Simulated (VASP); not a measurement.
# PtS2 (R3m) in VASP: notebook

Aim: see how the results for PtS2 move with the level of theory and the settings. Levels: PBE+D3(BJ), PBE. Tasks: single point.

Program: VASP 6.6.1. These are calculated values, not measurements. Logs are shortened: lines on timing, memory, paths and dates and some standing lists are left out, and cuts for length are marked.

## 1. The cell of the first run

Symmetry: R3m, No. 160, trigonal system. The conventional cell has a = 3.478 Å, b = 3.478 Å, c = 15.288 Å, α = 90.00°, β = 90.00°, γ = 120.00°. Pt (site symmetry 3m) has 6 S at 2.41 to 2.48 Å within 3.2 Å. Within 3.3 Å of S (site symmetry 3m) lie 3 Pt at 2.48 Å and 4 S at 2.78 to 3.06 Å. S (site symmetry 3m) has 3 Pt at 2.41 Å and 4 S at 2.78 to 3.06 Å within 3.2 Å.

## 2. Single point, PBE+D3(BJ)

Input file INCAR:

```
SYSTEM = PtS2
  ALGO = Normal
  EDIFF = 1E-6
  ENCUT = 500
  GGA = PE
  GGA_COMPAT = .False.
  ISIF = 2
  ISMEAR = -1
  IVDW = 12
  LASPH = .True.
  LCHARG = .False.
  LREAL = .False.
  LWAVE = .False.
  NBANDS = 18
  NELM = 120
  PREC = Accurate
  SIGMA = 0.02
```

Input file KPOINTS:

```
k-points
0
Gamma
  6 6 6
  0 0 0
```

Input file POSCAR:

```
PtS2
1.0
    1.7391392294      1.0040925022      5.0958703810
   -1.7391392294      1.0040925022      5.0958703810
    0.0000000000     -2.0081850045      5.0958703810
Pt S
1 2
Direct
   -0.0026256450     -0.0026256450     -0.0026256450
    0.4255983380      0.4255983380      0.4255983380
    0.2436939735      0.2436939735      0.2436939735
```

Potentials or basis: VASP PAW PBE potentials, release 64 (Pt, S).

Command:

```
> cat potpaw_PBE.64/Pt/POTCAR potpaw_PBE.64/S/POTCAR > POTCAR
> mpirun -np 1 vasp_std > vasp.out
```

OUTCAR:

```text
SYSTEM = PtS2
   EDIFF = 1E-6
   ENCUT = 500
   GGA = PE
   ISIF = 2
   ISMEAR = -1
   IVDW = 12
   LASPH = .True.
   LREAL = .False.
   NELM = 120
   PREC = Accurate
 IVDW          = 12

 ion  position               nearest neighbor table
   1  0.997  0.997  0.997-   3 2.41   3 2.41   3 2.41   2 2.48   2 2.48   2 2.48
   2  0.426  0.426  0.426-   1 2.48   1 2.48   1 2.48   3 2.78
   3  0.244  0.244  0.244-   1 2.41   1 2.41   1 2.41   2 2.78

  LATTYP: Found a trigonal (rhomboedric) cell.
 ALAT       =     5.4772896538
 COS(alpha) =     0.7983643673

  Lattice vectors:

 A1 = (   1.7391392294,   1.0040925022,   5.0958703810)
 A2 = (  -1.7391392294,   1.0040925022,   5.0958703810)
 A3 = (   0.0000000000,  -2.0081850045,   5.0958703810)

Analysis of symmetry for initial positions (statically):
=====================================================================
 Subroutine PRICEL returns:
 Original cell was already a primitive cell.

 Routine SETGRP: Setting up the symmetry group for a
 trigonal (rhombohedral) supercell.

 Subroutine GETGRP returns: Found  6 space group operations
 (whereof  6 operations were pure point group operations)
 out of a pool of 12 trial point group operations.

The static configuration has the point symmetry C_3v.

Analysis of symmetry for dynamics (positions and initial velocities):
=====================================================================
 Subroutine PRICEL returns:
 Original cell was already a primitive cell.

 Routine SETGRP: Setting up the symmetry group for a
 trigonal (rhombohedral) supercell.

 Subroutine GETGRP returns: Found  6 space group operations
 (whereof  6 operations were pure point group operations)
 out of a pool of 12 trial point group operations.

The dynamic configuration has the point symmetry C_3v.

 Subroutine INISYM returns: Found  6 space group operations
 (whereof  6 operations are pure point group operations),
 and found     1 'primitive' translations

----------------------------------------------------------------------------------------

                                     Primitive cell

  volume of cell :      53.3922

  direct lattice vectors                    reciprocal lattice vectors
     1.739139229  1.004092502  5.095870381     0.287498546  0.165987363  0.065412443
    -1.739139229  1.004092502  5.095870381    -0.287498546  0.165987363  0.065412443
     0.000000000 -2.008185005  5.095870381     0.000000000 -0.331974726  0.065412443

  length of vectors
     5.477289654  5.477289654  5.477289654     0.338357808  0.338357808  0.338357808

  position of ions in fractional coordinates (direct lattice)
     0.997374355  0.997374355  0.997374355
     0.425598338  0.425598338  0.425598338
     0.243693974  0.243693974  0.243693974

  ion indices of the primitive-cell ions
   primitive index   ion index
                 1           1
                 2           2
                 3           3

----------------------------------------------------------------------------------------

 KPOINTS: k-points

Automatic generation of k-mesh.
 Grid dimensions read from file:
 generate k-points for:    6    6    6

 Generating k-lattice:

  Cartesian coordinates                     Fractional coordinates (reciprocal lattice)
     0.047916424  0.027664561  0.010902074     0.166666667 -0.000000000  0.000000000
    -0.047916424  0.027664561  0.010902074    -0.000000000  0.166666667  0.000000000
     0.000000000 -0.055329121  0.010902074    -0.000000000 -0.000000000  0.166666667

  Length of vectors
     0.056392968  0.056392968  0.056392968

  Shift w.r.t. Gamma in fractional coordinates (k-lattice)
     0.000000000  0.000000000  0.000000000

 Subroutine IBZKPT returns following result:
 ===========================================

 Found     32 irreducible k-points:

 Following reciprocal coordinates:
            Coordinates               Weight
  0.000000  0.000000  0.000000      1.000000
  0.166667  0.000000  0.000000      6.000000
  0.333333 -0.000000  0.000000      6.000000
  0.500000  0.000000  0.000000      3.000000
  0.166667  0.166667 -0.000000      6.000000
  0.333333  0.166667  0.000000     12.000000
[... 16 lines left out ...]
  0.500000  0.500000  0.166667      6.000000
 -0.333333  0.500000  0.166667     12.000000
 [... further k-points ...]
   k-points           NKPTS =     32   k-points in BZ     NKDIM =     32   number of bands    NBANDS=     18
   number of dos      NEDOS =    301   number of ions     NIONS =      3
   total plane-waves  NPLWV =  64000
   dimension x,y,z NGX =    40 NGY =   40 NGZ =   40
   dimension x,y,z NGXF=    80 NGYF=   80 NGZF=   80
   ions per type =               1   2
   NGX,Y,Z   is equivalent  to a cutoff of  12.14, 12.14, 12.14 a.u.
   NGXF,Y,Z  is equivalent  to a cutoff of  24.28, 24.28, 24.28 a.u.
 SYSTEM =  PtS2
   PREC   = accura    normal or accurate (medium, high low for compatibility)
   ISTART =      0    job   : 0-new  1-cont  2-samecut
   ICHARG =      2    charge: 1-file 2-atom 10-const
   ISPIN  =      1    spin polarized calculation?
   LNONCOLLINEAR =      F non collinear calculations
   LSORBIT =      F    spin-orbit coupling
   LASPH  =      T    aspherical Exc in radial PAW
   ENCUT  =  500.0 eV  36.75 Ry    6.06 a.u.   9.99  9.99  9.99*2*pi/ulx,y,z
   NELM   =    120;   NELMIN=  2; NELMDL= -5     # of ELM steps
   EDIFF  = 0.1E-05   stopping-criterion for ELM
   LREAL  =      F    real-space projection
   EDIFFG = 0.1E-04   stopping-criterion for IOM
   NSW    =      0    number of steps for IOM
   IBRION =     -1    ionic relax: 0-MD 1-quasi-New 2-CG
   NFREE  =      0    steps in history (QN), initial steepest desc. (CG)
   ISIF   =      2    stress and relaxation
   ISYM   =      2    0-nonsym 1-usesym 2-fastsym
   POTIM  = 0.5000    time-step for ionic-motion
   TEBEG  =    0.0;   TEEND  =   0.0 temperature during run
   PSTRESS=    0.0 pullay stress
   NELECT =      22.0000    total number of electrons
   NUPDOWN=      -1.0000    fix difference up-down
   EMIN   =  10.00;   EMAX   =-10.00  energy-range for DOS
   EFERMI =   0.00;   METHOD = LEGACY
   ISMEAR =    -1;   SIGMA  =   0.02  broadening in eV -4-tet -1-fermi 0-gaus
   EFERMI_NEDOS =   21; number of points for ismear=-14 and -15
   IALGO  =     38    algorithm
   IMIX   =      4    mixing-type and parameters
     AMIX     =   0.40;   BMIX     =  1.00
     AMIX_MAG =   1.60;   BMIX_MAG =  1.00
  volume/ion in A,a.u.               =      17.80       120.10
  Fermi-wavevector in a.u.,A,eV,Ry     =   1.218213  2.302088 20.191623  1.484042
  Thomas-Fermi vector in A             =   2.353507
   LORBIT       =      0    0 simple, 1 ext, 2 COOP (PROOUT), +10 PAW based schemes
   GGA     = PE    functional components
   LHFCALC =     F    Hartree Fock is set to
   AEXX    =    0.0000 exact exchange contribution
   IVDW    =    12    specifies the selected vdW correction
   LEPSILON=     F    determine dielectric tensor
   LRPA    =     F    only Hartree local field effects (RPA)
 non-spin polarized calculation
  energy-cutoff  :      500.00
  volume of cell :       53.39
 maximum number of plane-waves:      1374
   NGX = 19   NGY = 19   NGZ = 19

 number of electron      22.0000001 magnetization

 Free energy of the ion-electron system (eV)
  ---------------------------------------------------
  ext. energy  EPLUGINS =         0.00000000
  ---------------------------------------------------
  free energy    TOTEN  =       -13.75109534 eV

  energy without entropy =      -13.74794118  energy(sigma->0) =      -13.74951826

 E-fermi :   7.4746     XC(G=0): -10.9418

 val. band max:        7.4216764092   @ k =   0.3333   0.1667   0.1667
 cond. band min:       7.4819402549   @ k =  -0.3333   0.5000   0.1667
 fundamental gap:      0.0602638457
 Fermi energy:         7.4746356798

 k-point     1 :       0.0000    0.0000    0.0000
  band No.  band energies     occupation
      1      -8.3376      2.00000
      2      -5.2452      2.00000
      3      -0.4370      2.00000
      4       1.8472      2.00000
      5       1.8472      2.00000
      6       2.7109      2.00000
[... 10 lines left out ...]
     17      15.6803      0.00000
     18      18.1138      0.00000

 k-point     2 :       0.1667    0.0000    0.0000
  band No.  band energies     occupation
      1      -8.0346      2.00000
      2      -5.2616      2.00000
      3      -0.1009      2.00000
      4       1.5168      2.00000
      5       2.0587      2.00000
      6       2.5255      2.00000
[... 10 lines left out ...]
     17      16.3497      0.00000
     18      16.4451      0.00000

 k-point     3 :       0.3333   -0.0000    0.0000
  band No.  band energies     occupation
      1      -7.3193      2.00000
      2      -5.2907      2.00000
      3       0.1452      2.00000
      4       1.1788      2.00000
      5       1.8389      2.00000
      6       2.5252      2.00000
[... 10 lines left out ...]
     17      17.3706      0.00000
     18      17.4192      0.00000

 k-point     4 :       0.5000    0.0000    0.0000
  band No.  band energies     occupation
      1      -6.8715      2.00000
      2      -5.3193      2.00000
      3      -0.0628      2.00000
      4       0.9967      2.00000
      5       1.6487      2.00000
      6       2.4170      2.00000
[... 10 lines left out ...]
     17      17.6509      0.00000
     18      17.9732      0.00000

 k-point     5 :       0.1667    0.1667   -0.0000
  band No.  band energies     occupation
      1      -7.9958      2.00000
      2      -5.3664      2.00000
      3       0.0478      2.00000
      4       1.5553      2.00000
      5       2.0416      2.00000
      6       2.5720      2.00000
[... 10 lines left out ...]
     17      16.5069      0.00000
     18      16.7572      0.00000

 k-point     6 :       0.3333    0.1667    0.0000
  band No.  band energies     occupation
      1      -7.4500      2.00000
      2      -5.4283      2.00000
      3       0.4288      2.00000
      4       1.2830      2.00000
      5       1.7208      2.00000
      6       2.7596      2.00000
[... 10 lines left out ...]
     17      16.0239      0.00000
     18      16.8030      0.00000

 k-point     7 :       0.5000    0.1667    0.0000
  band No.  band energies     occupation
      1      -6.8343      2.00000
      2      -5.4012      2.00000
      3       0.3348      2.00000
      4       0.8976      2.00000
      5       1.4708      2.00000
      6       2.9314      2.00000
[... 10 lines left out ...]
     17      16.5851      0.00000
     18      17.2457      0.00000

 k-point     8 :      -0.3333    0.1667    0.0000
  band No.  band energies     occupation
      1      -6.9006      2.00000
      2      -5.2938      2.00000
      3       0.1964      2.00000
      4       0.9265      2.00000
      5       1.6198      2.00000
      6       3.1097      2.00000
[... 10 lines left out ...]
     17      16.1725      0.00000
     18      17.7890      0.00000
[... 229 lines left out ...]
     17      16.5323      0.00000
     18      16.6518      0.00000

 k-point    20 :       0.5000    0.3333    0.1667
  band No.  band energies     occupation
      1      -7.1933      2.00000
      2      -5.8803      2.00000
      3       0.8518      2.00000
      4       1.3691      2.00000
      5       1.8615      2.00000
      6       2.5444      2.00000
[... 10 lines left out ...]
     17      15.4435      0.00000
     18      17.2247      0.00000

 k-point    21 :      -0.3333    0.3333    0.1667
  band No.  band energies     occupation
      1      -6.6883      2.00000
      2      -5.6287      2.00000
      3       0.3976      2.00000
      4       1.1307      2.00000
      5       1.7314      2.00000
      6       2.4925      2.00000
[... 10 lines left out ...]
     17      16.6006      0.00000
     18      17.0905      0.00000

 k-point    22 :      -0.1667    0.3333    0.1667
  band No.  band energies     occupation
      1      -6.8501      2.00000
      2      -5.3890      2.00000
      3       0.2690      2.00000
      4       1.0628      2.00000
      5       1.8256      2.00000
      6       2.8206      2.00000
[... 10 lines left out ...]
     17      16.1827      0.00000
     18      17.2862      0.00000

 k-point    23 :       0.5000    0.5000    0.1667
  band No.  band energies     occupation
      1      -6.9177      2.00000
      2      -5.9694      2.00000
      3       0.7074      2.00000
      4       1.3971      2.00000
      5       2.0509      2.00000
      6       2.4208      2.00000
[... 10 lines left out ...]
     17      15.6428      0.00000
     18      16.8076      0.00000

 k-point    24 :      -0.3333    0.5000    0.1667
  band No.  band energies     occupation
      1      -6.6013      2.00000
      2      -5.7570      2.00000
      3       0.5531      2.00000
      4       1.1268      2.00000
      5       2.0160      2.00000
      6       2.4343      2.00000
[... 10 lines left out ...]
     17      15.9156      0.00000
     18      17.0500      0.00000

 [... further k-points ...]

------------------------ aborting loop because EDIFF is reached ----------------------------------------

 Edisp (eV)   -1.30556

 E8    (eV) :    -0.5217

  FORCE on cell =-STRESS in cart. coord.  units (eV):
  Direction    XX          YY          ZZ          XY          YZ          ZX
  --------------------------------------------------------------------------------------
  -------------------------------------------------------------------------------------
  Total      -0.23070    -0.23070    -0.61610     0.00000     0.00000    -0.00000
  in kB      -6.92266    -6.92266   -18.48790     0.00000     0.00000    -0.00000
  external pressure =      -10.78 kB  Pullay stress =        0.00 kB

 VOLUME and BASIS-vectors are now :
 -----------------------------------------------------------------------------
  energy-cutoff  :      500.00
  volume of cell :       53.39
      direct lattice vectors                 reciprocal lattice vectors
     1.739139229  1.004092502  5.095870381     0.287498546  0.165987363  0.065412443
    -1.739139229  1.004092502  5.095870381    -0.287498546  0.165987363  0.065412443
     0.000000000 -2.008185005  5.095870381     0.000000000 -0.331974726  0.065412443

 POSITION                                       TOTAL-FORCE (eV/Angst)
 -----------------------------------------------------------------------------------
      0.00000     -0.00000     15.24747         0.000000     -0.000000      0.040112
      0.00000     -0.00000      6.50638         0.000000     -0.000000      0.171382
      0.00000     -0.00000      3.72550         0.000000      0.000000     -0.211495
 -----------------------------------------------------------------------------------
    total drift:                               -0.000000      0.000000     -0.000010

  FREE ENERGIE OF THE ION-ELECTRON SYSTEM (eV)
  ---------------------------------------------------
  free  energy   TOTEN  =       -15.0566595848 eV

  energy  without entropy=      -15.0535054312  energy(sigma->0) =      -15.05508251
```

Run time: 41 s. Hardware: 1 thread of Intel Xeon (Emerald Rapids), shared host; peak memory 0.25 GiB.

What came out:

```
Free energy                : -15.0567 eV
Pressure                   : -1.1 GPa
Largest force              : 0.211 eV/Å
Band gap on the k mesh     : zero (bands 11 and 12 overlap by 0.41 eV)
Dispersion energy per atom : -0.435 eV
```

Forces on the atoms (eV/Å):
```
Pt   0.000  0.000  0.040
S    0.000  0.000  0.171
S    0.000  0.000 -0.211
```

Caveat: spin-orbit coupling is left out, which moves the levels of the heavy elements.

## 3. Single point, PBE

Input file INCAR:

```
PREC     = Accurate       # precision mode
ENCUT    = 500            # plane-wave cutoff, eV
EDIFF    = 1E-6           # SCF threshold, eV
ISMEAR   = 1              # smearing method
SIGMA    = 0.5            # smearing width, eV
LREAL    = False          # projectors in reciprocal space
LASPH    = True           # aspherical terms in the spheres
NELM     = 120            # most SCF steps
ALGO     = Normal         # electronic algorithm
ISIF     = 2              # what is computed and relaxed
LWAVE    = False          # write WAVECAR
LCHARG   = False          # write CHGCAR
GGA      = PE             # functional
NBANDS   = 18             # bands
GGA_COMPAT= False
```

Input file KPOINTS:

```
regular mesh
0
Gamma
  6 6 6
```

POSCAR is that of step 2.

Potentials or basis: VASP PAW PBE potentials, release 64 (Pt, S).

Command:

```
> cat potpaw_PBE.64/Pt/POTCAR potpaw_PBE.64/S/POTCAR > POTCAR
> mpirun -np 1 vasp_std > vasp.out
```

It took 62 s on 1 thread of Intel Xeon 8481C, shared host; peak memory 0.24 GiB.

It converged, with:

| Item | Value |
| --- | --- |
| Free energy | -13.7435 eV |
| Pressure | 3.0 GPa |
| Largest force | 0.131 eV/Å |
| Band gap on the k mesh | zero (bands 11 and 12 overlap by 0.40 eV) |

Forces on the atoms (eV/Å):
```
Pt   0.000  0.000  0.057
S    0.000  0.000  0.075
S    0.000  0.000 -0.131
```

Stress tensor (GPa, compression positive):
```
3.26 0.00 0.00
0.00 3.26 0.00
0.00 0.00 2.50
```

Levels at points of the mesh, in eV from the Fermi level:
```csv
k point,band 8,band 9,band 10,band 11,band 12,band 13,band 14,band 15
"(0.00, 0.00, 0.00)",-2.77,-0.25,-0.25,0.43,0.81,0.81,2.91,6.31
"(0.50, 0.00, 0.00)",-3.13,-2.46,-2.12,-1.47,0.53,1.17,3.66,5.56
"(0.50, 0.50, 0.00)",-3.44,-2.74,-2.11,-2.02,0.42,1.79,4.56,7.11
"(0.50, 0.50, 0.50)",-3.01,-1.90,0.17,0.17,0.39,0.39,3.46,7.03
```

Caveat: the cell stands under pressure; spin-orbit coupling is left out, which moves the levels of the heavy elements.

## 4. Single point, PBE

Input file INCAR:

```
SYSTEM = PtS2
PREC = Accurate
ENCUT = 500
EDIFF = 1E-6
ISMEAR = 1
SIGMA = 0.05
LREAL = .False.
LASPH = .True.
NELM = 120
ALGO = Normal
ISIF = 2
LWAVE = .False.
LCHARG = .True.
GGA = PE
LELF = .True.
LVHAR = .True.
NBANDS = 18
GGA_COMPAT = .False.
```

Input file KPOINTS:

```
Automatic mesh
0
Gamma
  6 6 6
  0 0 0
```

POSCAR is that of step 3.

Command:

```
> cat potpaw_PBE.64/Pt/POTCAR potpaw_PBE.64/S/POTCAR > POTCAR
> mpirun -np 1 vasp_std > vasp.out
```

Wall time 62 s (1 thread of Intel Xeon 8481C, shared host); peak memory 0.24 GiB.

It converged, with:

```yaml
Free_energy: -13.7495 eV
Pressure: 3.0 GPa
Largest_force: 0.208 eV/Å
Band_gap_on_the_k_mesh: zero (bands 11 and 12 overlap by 0.41 eV)
```

Forces on the atoms (eV/Å):
```
Pt   0.000  0.000  0.039
S    0.000  0.000  0.169
S    0.000  0.000 -0.208
```

Stress tensor (GPa, compression positive):
```
3.37 0.00 0.00
0.00 3.37 0.00
0.00 0.00 2.20
```

Levels at points of the mesh, in eV from the Fermi level:
```
           k point  band 8  band 9  band 10  band 11  band 12  band 13  band 14  band 15
(0.00, 0.00, 0.00)   -2.80   -0.26    -0.26     0.42     0.79     0.79     2.89     6.29
(0.50, 0.00, 0.00)   -3.17   -2.48    -2.15    -1.50     0.52     1.14     3.65     5.54
(0.50, 0.50, 0.00)   -3.47   -2.76    -2.14    -2.05     0.39     1.78     4.55     7.09
(0.50, 0.50, 0.50)   -3.03   -1.93     0.15     0.15     0.38     0.38     3.43     7.02
```

Caveat: spin-orbit coupling is left out, which moves the levels of the heavy elements.

## 5. Summary

```csv
level,smearing,gap on the mesh (eV),pressure (GPa),largest force (eV/Å)
PBE+D3(BJ),fermi-dirac 0.02 eV,none,-1.1,0.21
PBE,methfessel-paxton 0.5 eV,none,3.0,0.13
PBE,methfessel-paxton 0.05 eV,none,3.0,0.21
```

Alike in all rows: task single point; potentials or basis VASP PAW PBE potentials, release 64 (Pt, S); no spin polarisation; cell as given; k mesh 6 × 6 × 6; cutoff (eV) 500.

The pressure there spans -1.1 GPa (PBE+D3(BJ)) to 3.0 GPa (PBE); a positive pressure means that this level wants a larger cell, a negative one a smaller.

Caveats: spin-orbit coupling is left out, which moves the levels of the heavy elements; the cell stands under pressure (at least some runs).

Absolute energies hang on the potentials; compare differences alone.

The gap in the log of VASP goes by the Fermi energy; the results here count the filled bands.